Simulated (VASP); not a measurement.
# Ga16HN16 (a cell with a defect) in VASP: settings compared, part 2 of 2

VASP 6.6.1.

### 3 Single point, PBE, collinear spin

Input file INCAR:

```
ALGO = Normal
EDIFF = 1E-6
ENCUT = 520
GGA = PE
GGA_COMPAT = False
ISIF = 2
ISMEAR = 0
ISPIN = 2
ISYM = -1
LASPH = True
LCHARG = False
LORBIT = 11
LREAL = Auto
LWAVE = False
MAGMOM = 0 0 0 0 0.01 0 0 0 0 0 0 0 0 0 0 0 0 0.07 0.07 0 0.01 0.05 0.01 0 0 0 0.05 0.01 0 0.07 0.07 0 0.5
NBANDS = 170
NELM = 200
NUPDOWN = 1.0
PREC = Accurate
SIGMA = 0.01
```

Input file KPOINTS:

```
explicit points
1
Reciprocal
  0.25000000   0.25000000   0.25000000 1
```

Input file POSCAR:

```
Ga16HN16
1.0
    6.4372426901      0.0000000029      0.0000000000
   -3.2186213475      5.5748156985      0.0000000000
    0.0000000000      0.0000000000     10.4870679900
Ga N H
16 16 1
Direct
    0.3329707612      0.1663977791      0.2500366907
    0.1640744659      0.3346885695      0.4997536767
    0.3337287321      0.1661088416      0.7479688514
    0.1636909233      0.3324909173      0.9992609258
    0.3323787852      0.6665596596      0.2518545066
    0.1641642017      0.8347925358      0.4996670126
    0.3330565322      0.6658403164      0.7499592256
    0.1633041576      0.8355852018      0.9987574590
    0.8322509466      0.1665126572      0.2502782767
    0.6641071713      0.3347812501      0.4990098747
    0.8327702507      0.1661442154      0.7483042860
    0.6645673624      0.3343003523      0.9988462913
    0.8323665510      0.6657538706      0.2500523379
    0.6642990341      0.8348930709      0.4997682415
    0.8327586865      0.6650785263      0.7479597161
    0.6665997578      0.8353292764      0.9992310889
    0.3310466122      0.1678151847      0.4384615512
    0.1671961731      0.3366288361      0.1906187308
    0.3355360604      0.1695728273      0.9355342175
    0.1662785953      0.3331405703      0.6881340637
    0.3312323521      0.6678344419      0.4395929752
    0.1670066421      0.8319214825      0.1899736542
    0.3315927835      0.6675324380      0.9390100568
    0.1663288601      0.8327325429      0.6879700662
    0.8311328941      0.1678833603      0.4386586624
    0.6656500637      0.3332873644      0.1880806556
    0.8297771385      0.1693772821      0.9362019620
    0.6661969490      0.3327716042      0.6867602330
    0.8312350011      0.6679800168      0.4384859197
    0.6624431177      0.8318171866      0.1906175449
    0.8294272099      0.6634278894      0.9355145180
    0.6659447436      0.8327659405      0.6881572112
   -0.0013115166      0.0002787668      0.0784667436
```

Potentials or basis: VASP PAW PBE potentials, release 64 (Ga_d, N, H).

Started as:

```bash
$ cat potpaw_PBE.64/Ga_d/POTCAR potpaw_PBE.64/N/POTCAR potpaw_PBE.64/H/POTCAR > POTCAR
$ mpirun -np 1 vasp_std > vasp.out
```

OUTCAR:

```text
EDIFF = 1E-6
   ENCUT = 520
   GGA = PE
   ISIF = 2
   ISMEAR = 0
   ISPIN = 2
   ISYM = -1
   LASPH = True
   LORBIT = 11
   LREAL = Auto
   NELM = 200
   NUPDOWN = 1.0
   PREC = Accurate

 ion  position               nearest neighbor table
   1  0.333  0.166  0.250-  26 1.97  22 1.97  18 1.97  17 1.98
   2  0.164  0.335  0.500-  21 1.96  25 1.96  17 1.97  20 1.98
   3  0.334  0.166  0.748-  28 1.96  24 1.96  19 1.97  20 1.97
   4  0.164  0.332  0.999-  23 1.97  27 1.98  19 1.98  18 2.01
   5  0.332  0.667  0.252-  18 1.95  30 1.95  22 1.95  21 1.97
   6  0.164  0.835  0.500-  29 1.96  17 1.96  21 1.97  24 1.97
[... 24 lines left out ...]
  31  0.829  0.663  0.936-  12 1.95  15 1.97   8 1.98  16 1.98
  32  0.666  0.833  0.688-  11 1.96   7 1.97  15 1.97  14 1.98
  33  0.999  0.000  0.078-

IMPORTANT INFORMATION: All symmetrisations will be switched off!
NOSYMM: (Re-)initialisation of all symmetry stuff for point group C_1.

----------------------------------------------------------------------------------------

                                     Primitive cell

  volume of cell :     376.3436

[... 499 lines left out ...]
 -----------------------------------------------------------------------------
  energy-cutoff  :      520.00
  volume of cell :      376.34
      direct lattice vectors                 reciprocal lattice vectors
     6.437242690  0.000000003  0.000000000     0.155346015  0.089689064  0.000000000
    -3.218621348  5.574815699  0.000000000    -0.000000000  0.179378127  0.000000000
     0.000000000  0.000000000 10.487067990     0.000000000  0.000000000  0.095355537

 POSITION                                       TOTAL-FORCE (eV/Angst)
 -----------------------------------------------------------------------------------
      1.60784      0.92764      2.62215        -0.003255      0.002436     -0.002821
     -0.02105      1.86583      5.24095         0.001934     -0.002970     -0.003346
      1.61365      0.92603      7.84400        -0.000477      0.002205     -0.004624
     -0.01644      1.85358     10.47932         0.002076     -0.002775      0.003539
     -0.00580      3.71595      2.64122        -0.002282     -0.001380     -0.004941
     -1.63012      4.65381      5.24004         0.003395     -0.002413      0.001943
[... 25 lines left out ...]
      1.60649      4.64252      7.21675         0.001326     -0.000829      0.004079
      6.42790      0.00155      0.82289        -0.002297      0.000959     -0.001655
 -----------------------------------------------------------------------------------
    total drift:                               -0.002946     -0.001358     -0.007808

  FREE ENERGIE OF THE ION-ELECTRON SYSTEM (eV)
  ---------------------------------------------------
  free  energy   TOTEN  =      -198.9961448843 eV

  energy  without entropy=     -198.9961448843  energy(sigma->0) =     -198.99614488

 total charge

# of ion       s       p       d       tot
------------------------------------------
    1        0.792   0.857  10.159  11.808
    2        0.792   0.862  10.162  11.816
    3        0.793   0.866  10.164  11.823
    4        0.784   0.844  10.160  11.788
    5        0.794   0.885  10.169  11.848
    6        0.792   0.863  10.162  11.817
[... 25 lines left out ...]
   32        1.235   2.482   0.000   3.717
   33        0.472   0.012   0.000   0.484
--------------------------------------------------
tot         32.902  53.445 162.595 248.942

 magnetization (x)

# of ion       s       p       d       tot
------------------------------------------
    1       -0.000  -0.001   0.000  -0.001
    2        0.000   0.001   0.000   0.001
    3        0.001   0.002   0.002   0.004
    4       -0.004  -0.006   0.013   0.003
    5        0.002   0.031   0.005   0.038
    6       -0.000  -0.000   0.000  -0.000
[... 25 lines left out ...]
   32        0.000   0.002   0.000   0.002
   33        0.279   0.002   0.000   0.280
--------------------------------------------------
tot          0.293   0.336   0.054   0.682
```

stdout:

```text
POSCAR found type information on POSCAR GaN H
 POSCAR found :  3 types and      33 ions
 scaLAPACK will be used
 LDA part: xc-table for (Slater+PW92), standard interpolation
 POSCAR, INCAR and KPOINTS ok, starting setup
 FFT: planning ... GRIDC
 FFT: planning ... GRID_SOFT
 FFT: planning ... GRID
 WAVECAR not read
 entering main loop
```

It took 4 min on 1 thread of AMD EPYC 9R45 (Zen 5), shared host; peak memory 0.59 GiB.

Results:

```
Free energy                                           : -198.9961 eV
Pressure                                              : 0.4 GPa
Largest force                                         : 0.013 eV/Å
Net moment                                            : 1.00 μB per cell
Site moments                                          : Ga -0.00, +0.00, +0.04, +0.01 (each value once); N +0.00, +0.06, +0.01, +0.04, -0.00 (each value once); H +0.28 μB
Valence electrons inside the program's atomic spheres : Ga 11.81, 11.82, 11.79, 11.85, 11.83 (each value once); N 3.72, 3.71 (each value once); H 0.48
```

Forces in eV/Å, atoms in the order of the input:
```
Ga  -0.003  0.002 -0.003
Ga   0.002 -0.003 -0.003
Ga   0.000  0.002 -0.005
Ga   0.002 -0.003  0.004
Ga  -0.002 -0.001 -0.005
Ga   0.003 -0.002  0.002
Ga  -0.001  0.001 -0.003
Ga   0.005 -0.002  0.005
Ga  -0.001  0.005 -0.002
Ga   0.001 -0.002  0.001
Ga  -0.002  0.001  0.000
Ga   0.003 -0.001  0.004
Ga  -0.002  0.005 -0.003
Ga   0.001 -0.002 -0.003
Ga  -0.001  0.003 -0.004
Ga   0.000 -0.004  0.004
N   -0.002  0.002  0.002
N    0.002  0.002  0.004
N    0.005  0.004 -0.003
N    0.001 -0.002  0.006
N   -0.001  0.002  0.003
N    0.001 -0.002  0.002
N    0.001  0.002  0.001
N    0.000 -0.002  0.003
N   -0.001  0.001 -0.002
N    0.001 -0.002 -0.003
N   -0.009  0.008 -0.006
N    0.000  0.000  0.001
N   -0.001  0.001  0.002
N   -0.001 -0.004  0.004
N   -0.001 -0.010 -0.004
N    0.001 -0.001  0.004
H   -0.002  0.001 -0.002
```

Stress tensor (GPa, compression positive):
```
 0.59 -2.19 -0.04
-2.19 -1.94  0.06
-0.04  0.06  2.41
```

Caveat: the total moment is fixed, so each spin has its own Fermi level and the state may be an excited one.

### 4 Single point, PBE, collinear spin

Input file INCAR:

```
SYSTEM = Ga16HN16
ALGO     = Normal         ! electronic algorithm
EDIFF    = 1E-6           ! SCF threshold, eV
ENCUT    = 520            ! plane-wave cutoff, eV
GGA      = PE             ! functional
GGA_COMPAT= .False.      
ISIF     = 2              ! what is computed and relaxed
ISMEAR   = 0              ! smearing method
ISPIN    = 2              ! spin polarisation
ISYM     = -1           
LASPH    = .True.         ! aspherical terms in the spheres
LCHARG   = .False.        ! write CHGCAR
LORBIT   = 11             ! projections on sites
LREAL    = Auto         
LWAVE    = .False.        ! write WAVECAR
MAGMOM   = 0 0 0 0 0.01 0 0 0 0 0 0 0 0 0 0 0 0 0.07 0.07 0 0.01 0.05 0.01 0 0 0 0.05 0.01 0 0.07 0.07 0 0.51 ! initial moments
NBANDS   = 170            ! bands
NELM     = 200            ! most SCF steps
NUPDOWN  = 1.0            ! fixed moment
PREC     = Accurate       ! precision mode
SIGMA    = 0.01           ! smearing width, eV
```

KPOINTS is that of step 3.

POSCAR: that of step 3 with these lines changed.

```diff
@@ -2,5 +2,5 @@
 1.0
-    6.4372426901      0.0000000029      0.0000000000
-   -3.2186213475      5.5748156985      0.0000000000
-    0.0000000000      0.0000000000     10.4870679900
+    6.4372426918      0.0000000000      0.0000000000
+   -3.2186213459      5.5748157015      0.0000000000
+    0.0000000000      0.0000000000     10.4870679887
 Ga N H
```

Started as:

```bash
$ cat potpaw_PBE.64/Ga_d/POTCAR potpaw_PBE.64/N/POTCAR potpaw_PBE.64/H/POTCAR > POTCAR
$ mpirun -np 1 vasp_std > vasp.out
```

Wall time 3.7 min (1 thread of AMD EPYC 9R45 (Zen 5), shared host); peak memory 0.59 GiB.

It converged, with:

* Free energy: -198.9961 eV
* Pressure: 0.4 GPa
* Largest force: 0.013 eV/Å
* Net moment: 1.00 μB per cell
* Site moments: Ga -0.00, +0.00, +0.04, +0.01 (each value once); N +0.00, +0.06, +0.01, +0.04, -0.00 (each value once); H +0.28 μB
* Valence electrons inside the program's atomic spheres: Ga 11.81, 11.82, 11.79, 11.85, 11.83 (each value once); N 3.72, 3.71 (each value once); H 0.48

Forces in eV/Å, atoms in the order of the input:
```
Ga  -0.003  0.002 -0.003
Ga   0.002 -0.003 -0.003
Ga   0.000  0.002 -0.005
Ga   0.002 -0.003  0.004
Ga  -0.002 -0.001 -0.005
Ga   0.003 -0.002  0.002
Ga  -0.001  0.001 -0.003
Ga   0.005 -0.002  0.005
Ga  -0.001  0.005 -0.002
Ga   0.001 -0.002  0.001
Ga  -0.002  0.001  0.000
Ga   0.003 -0.001  0.004
Ga  -0.002  0.005 -0.003
Ga   0.001 -0.002 -0.003
Ga  -0.001  0.003 -0.004
Ga   0.000 -0.004  0.004
N   -0.002  0.002  0.002
N    0.002  0.002  0.004
N    0.005  0.004 -0.003
N    0.001 -0.001  0.006
N   -0.001  0.002  0.003
N    0.001 -0.002  0.002
N    0.001  0.002  0.001
N    0.000 -0.002  0.003
N   -0.001  0.001 -0.002
N    0.001 -0.002 -0.003
N   -0.008  0.008 -0.006
N    0.000 -0.001  0.001
N   -0.001  0.001  0.002
N    0.000 -0.004  0.004
N   -0.001 -0.010 -0.004
N    0.001 -0.001  0.004
H   -0.002  0.001 -0.002
```

Stress tensor (GPa, compression positive):
```
 0.64 -2.19 -0.04
-2.19 -1.89  0.06
-0.04  0.06  2.46
```

Caveat: the total moment is fixed, so each spin has its own Fermi level and the state may be an excited one.

### 5 Single point, HSE06

Input file POSCAR:

```
Ga16HN16
1.0
    6.4372426918      0.0000000000      0.0000000000
   -3.2186213459      5.5748157015      0.0000000000
    0.0000000000      0.0000000000     10.4870679887
Ga N H
16 16 1
Direct
    0.3303455197      0.1660117031      0.2478378547
    0.1662350258      0.3356208420      0.5001672628
    0.3377558251      0.1663537345      0.7467612756
    0.1574208917      0.3150643703      1.0029068247
    0.3333834813      0.6678922862      0.2540255559
    0.1665163979      0.8347580047      0.4999976855
    0.3365432383      0.6656025160      0.7567806790
    0.1604511540      0.8408979902      1.0007451950
    0.8343516481      0.1667772631      0.2488650872
    0.6656273192      0.3355756712      0.4965606619
    0.8344820585      0.1674237471      0.7470847487
    0.6664846805      0.3346054150      0.9952134163
    0.8347892367      0.6702637003      0.2479122244
    0.6659515435      0.8353882078      0.5001436757
    0.8352517525      0.6636794560      0.7468011995
    0.6873853521      0.8444461103      1.0029568663
    0.3319333522      0.1675372396      0.4378468272
    0.1695920911      0.3427597291      0.1958165496
    0.3433607802      0.1701710184      0.9304593935
    0.1696196670      0.3342600398      0.6877539748
    0.3333386284      0.6681293154      0.4421914926
    0.1699012097      0.8309304008      0.1929189643
    0.3365017180      0.6663115057      0.9439530083
    0.1698761524      0.8319080855      0.6873017145
    0.8330668080      0.1685291806      0.4387844160
    0.6661770238      0.3347917423      0.1870226912
    0.8287489773      0.1736639445      0.9311653714
    0.6684656243      0.3330905554      0.6822723071
    0.8336913506      0.6692951615      0.4379638128
    0.6588095143      0.8316432015      0.1960967776
    0.8314570201      0.6576931049      0.9304597515
    0.6680907861      0.8325367497      0.6877502073
   -0.0014921688      0.0026055420      0.0652898188
```

Input file INCAR.step1:

```
ALGO = Normal
EDIFF = 1E-5
ENCUT = 520
GGA = PE
GGA_COMPAT = F
ISIF = 2
ISMEAR = -1
ISYM = -1
LASPH = T
LREAL = Auto
LWAVE = T
NBANDS = 166
NELECT = 290.0
NELM = 120
PREC = Accurate
SIGMA = 0.01
```

Input file INCAR.step2:

```
ALGO = Normal
EDIFF = 1E-6
ENCUT = 520
GGA = PE
GGA_COMPAT = F
HFSCREEN = 0.2079
ISIF = 2
ISMEAR = -1
ISTART = 1
ISYM = -1
LASPH = T
LCHARG = T
LELF = T
LHFCALC = T
LREAL = Auto
LVHAR = T
LWAVE = F
NBANDS = 166
NELECT = 290.0
NELM = 120
PREC = Accurate
PRECFOCK = Fast
SIGMA = 0.01
```

KPOINTS is that of step 4.

Started as:

```bash
$ cat potpaw_PBE.64/Ga_d/POTCAR potpaw_PBE.64/N/POTCAR potpaw_PBE.64/H/POTCAR > POTCAR
$ cp INCAR.step1 INCAR
$ mpirun -np 1 vasp_std > vasp.out
$ cp INCAR.step2 INCAR
$ mpirun -np 1 vasp_std > vasp.out
```

It took 13 min on 1 thread of AMD EPYC 9R45 (Zen 5), shared host; peak memory 0.63 GiB.

Results (log left out):

* Free energy: -236.7390 eV
* Largest force: 0.091 eV/Å

Forces in eV/Å, atoms in the order of the input:
```
Ga  -0.016  0.009 -0.008
Ga   0.009 -0.002 -0.002
Ga  -0.007  0.016  0.040
Ga   0.000 -0.039 -0.016
Ga   0.001  0.006 -0.051
Ga   0.031 -0.020  0.009
Ga  -0.007  0.008 -0.008
Ga  -0.027  0.017 -0.006
Ga   0.000  0.003  0.002
Ga   0.023 -0.017  0.022
Ga  -0.014  0.012  0.046
Ga   0.022 -0.011 -0.088
Ga  -0.012  0.024 -0.001
Ga   0.003 -0.014  0.001
Ga  -0.012  0.004  0.048
Ga   0.042  0.030 -0.012
N   -0.010  0.014  0.023
N    0.024 -0.037  0.013
N    0.007  0.009  0.013
N    0.008 -0.020 -0.017
N   -0.025  0.015 -0.009
N    0.014 -0.007  0.043
N   -0.035  0.008 -0.081
N   -0.005  0.000 -0.021
N   -0.019  0.013  0.017
N    0.009 -0.013  0.029
N   -0.026  0.011 -0.001
N    0.006 -0.005  0.015
N   -0.013  0.001  0.019
N    0.036 -0.002  0.010
N   -0.007 -0.013  0.003
N    0.012 -0.002 -0.020
H   -0.011 -0.001 -0.012
```

Levels at points of the mesh, in eV from the Fermi level:
```
           k point  band 143  band 144  band 145  band 146  band 147  band 148
(0.25, 0.25, 0.25)     -2.27     -2.18     -0.25      3.87      4.56      4.70
```

Caveat: the cell carries a net charge on a neutralising background, which shifts energy and pressure; the cell is charged against a uniform background, so pressure and absolute levels hang on convention; the PAW data sets were made with another functional, which shifts forces and pressure a little.

### 6 Single point, HSE06

Input file POSCAR:

```
Ga16HN16
1.0
    6.4372426918      0.0000000000      0.0000000000
   -3.2186213459      5.5748157015      0.0000000000
    0.0000000000      0.0000000000     10.4870679887
Ga N H
16 16 1
Direct
    0.3337491790      0.1496513433      0.2568583315
    0.1594895390      0.3236716806      0.5009088889
    0.3327265409      0.1505180823      0.7431618011
    0.1568453610      0.3256298476      0.9358730281
    0.3333220238      0.6642217332      0.2554133041
    0.1568383636      0.8220411593      0.4995720144
    0.3340751960      0.6669516722      0.7423827626
    0.1573841616      0.8242695198      1.0008850344
    0.8195675714      0.1502716633      0.2551652158
    0.6611729642      0.3263756560      0.4994882417
    0.8158932544      0.1487108691      0.7422787285
    0.6590340794      0.3257092757      1.0008931263
    0.8287703599      0.6546610417      0.2500919285
    0.6611167300      0.8222583701      0.4989066697
    0.8280861797      0.6549742940      0.7510435687
    0.6602586828      0.8223233953      1.0010780309
    0.3270639056      0.1560957236      0.4430659076
    0.1624356901      0.3217239853      0.2132840334
    0.3282515378      0.1553042023      0.9354937810
    0.1604637686      0.3226149416      0.6948796912
    0.3271643503      0.6576756132      0.4423930984
    0.1624648258      0.8224733416      0.1891257455
    0.3308785065      0.6667706496      0.9346779281
    0.1575005792      0.8206329168      0.6871649704
    0.8258219381      0.1563886081      0.4422328216
    0.6611292880      0.3210286663      0.1891274602
    0.8158066819      0.1515967705      0.9345052334
    0.6626559486      0.3257208012      0.6870831695
    0.8267776430      0.6566032928      0.4376109251
    0.6614520382      0.8220537599      0.1895629833
    0.8262555233      0.6569364127      0.9392626603
    0.6630895285      0.8197442079      0.6866493889
    0.1683025885      0.3174603338      0.1165466877
```

Input file INCAR.step1:

```
PREC = Accurate
ENCUT = 520
EDIFF = 1E-5
ISMEAR = -1
SIGMA = 0.01
LREAL = Auto
LASPH = T
NELM = 120
ALGO = Normal
ISIF = 2
LWAVE = T
LCHARG = F
GGA = PE
NELECT = 288.0
NBANDS = 166
GGA_COMPAT = F
ISYM = -1
```

Input file INCAR.step2:

```
PREC = Accurate
ENCUT = 520
EDIFF = 1E-6
ISMEAR = -1
SIGMA = 0.01
LREAL = Auto
LASPH = T
NELM = 120
ALGO = Normal
ISIF = 2
LWAVE = F
LCHARG = F
GGA = PE
LHFCALC = T
HFSCREEN = 0.2079
PRECFOCK = Fast
ISTART = 1
NELECT = 288.0
NBANDS = 166
GGA_COMPAT = F
ISYM = -1
```

KPOINTS is that of step 5.

Potentials or basis: VASP PAW PBE potentials, release 64 (Ga_d, N, H).

Started as:

```bash
$ cat potpaw_PBE.64/Ga_d/POTCAR potpaw_PBE.64/N/POTCAR potpaw_PBE.64/H/POTCAR > POTCAR
$ cp INCAR.step1 INCAR
$ mpirun -np 1 vasp_std > vasp.out
$ cp INCAR.step2 INCAR
$ mpirun -np 1 vasp_std > vasp.out
```

It took 14 min on 1 thread of AMD EPYC 9R45 (Zen 5), shared host; peak memory 0.62 GiB.

The run converged. Its results:

```yaml
Free_energy: -251.2657 eV
Largest_force: 0.513 eV/Å
```

Forces in eV/Å, atoms in the order of the input:
```
Ga  -0.028  0.015  0.039
Ga   0.020 -0.009 -0.037
Ga   0.005 -0.003 -0.023
Ga   0.024 -0.011 -0.138
Ga  -0.019 -0.002  0.042
Ga   0.018 -0.008  0.011
Ga  -0.021  0.037 -0.016
Ga   0.028 -0.008 -0.023
Ga  -0.011  0.016  0.042
Ga   0.016 -0.009  0.010
Ga  -0.040  0.002 -0.018
Ga   0.020 -0.016 -0.024
Ga  -0.015  0.010  0.020
Ga   0.017 -0.011  0.009
Ga  -0.015  0.012 -0.029
Ga   0.007 -0.002 -0.031
N   -0.006  0.003 -0.029
N    0.028 -0.018 -0.330
N   -0.115  0.063 -0.047
N    0.015 -0.011  0.067
N   -0.016  0.013 -0.017
N    0.026 -0.001  0.022
N   -0.016 -0.118 -0.038
N    0.058  0.014  0.010
N   -0.020  0.004 -0.016
N    0.012 -0.023  0.020
N    0.094  0.076 -0.036
N    0.016 -0.059  0.009
N   -0.015  0.008 -0.002
N   -0.005  0.002  0.016
N   -0.020  0.010  0.010
N   -0.034  0.021  0.016
H   -0.009  0.004  0.513
```

Levels at points of the mesh, in eV from the Fermi level:
```csv
k point,band 141,band 142,band 143,band 144,band 145,band 146,band 147,band 148
"(0.25, 0.25, 0.25)",-0.83,-0.71,-0.47,-0.24,5.60,5.95,6.49,6.67
```

Caveat: the cell carries a net charge on a neutralising background, which shifts energy and pressure; the cell is charged against a uniform background, so pressure and absolute levels hang on convention; the PAW data sets were made with another functional, which shifts forces and pressure a little.
